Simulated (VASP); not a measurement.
Input of a VASP 6.6.1 run:

File INCAR:

```
PREC     = Accurate       # precision mode
ENCUT    = 520            # plane-wave cutoff, eV
EDIFF    = 1E-7           # SCF threshold, eV
ISMEAR   = -1             # smearing method
SIGMA    = 0.01           # smearing width, eV
LREAL    = F              # projectors in reciprocal space
LASPH    = T              # aspherical terms in the spheres
NELM     = 80             # most SCF steps
ALGO     = Normal         # electronic algorithm
ISIF     = 2              # what is computed and relaxed
LWAVE    = F              # write WAVECAR
LCHARG   = T              # write CHGCAR
GGA      = PE             # functional
LELF     = T              # ELF
LVHAR    = T            
NBANDS   = 32             # bands
```

File KPOINTS:

```
Automatic mesh
0
Gamma
  6 6 6
```

The input POSCAR:

```
Bi2Te3
1.0
    2.1930000000      1.2661290000     10.1656670000
   -2.1930000000      1.2661290000     10.1656670000
    0.0000000000     -2.5322580000     10.1656670000
Bi Te
2 3
Direct
    0.4000000000      0.4000000000      0.4000000000
    0.6000000000      0.6000000000      0.6000000000
    0.0000000000      0.0000000000      0.0000000000
    0.2095000000      0.2095000000      0.2095000000
    0.7905000000      0.7905000000      0.7905000000
```

Potentials or basis: VASP PAW PBE potentials, release 64 (Bi_d, Te).

Run with:

```console
$ cat potpaw_PBE.64/Bi_d/POTCAR potpaw_PBE.64/Te/POTCAR > POTCAR
$ mpirun -np 1 vasp_std > vasp.out
```

Task: Estimate the pressure.

Result: 1.9 GPa.

Task: Estimate the largest force.

Result: 0.025 eV/Å.

Task: What does it give for the band gap on the k mesh?

Result: 0.28 eV.

Stress tensor (GPa, compression positive):
```
1.94 0.00 0.00
0.00 1.94 0.00
0.00 0.00 1.77
```

Caveat: spin-orbit coupling is left out, which moves the levels of the heavy elements. A k mesh can miss the band edges.

Run time: the PBE single point behind this (5 atoms in its input) took 25 min of wall time on one MPI rank of AMD EPYC 7R43 (Zen 3). The host was shared, so the time is rough.
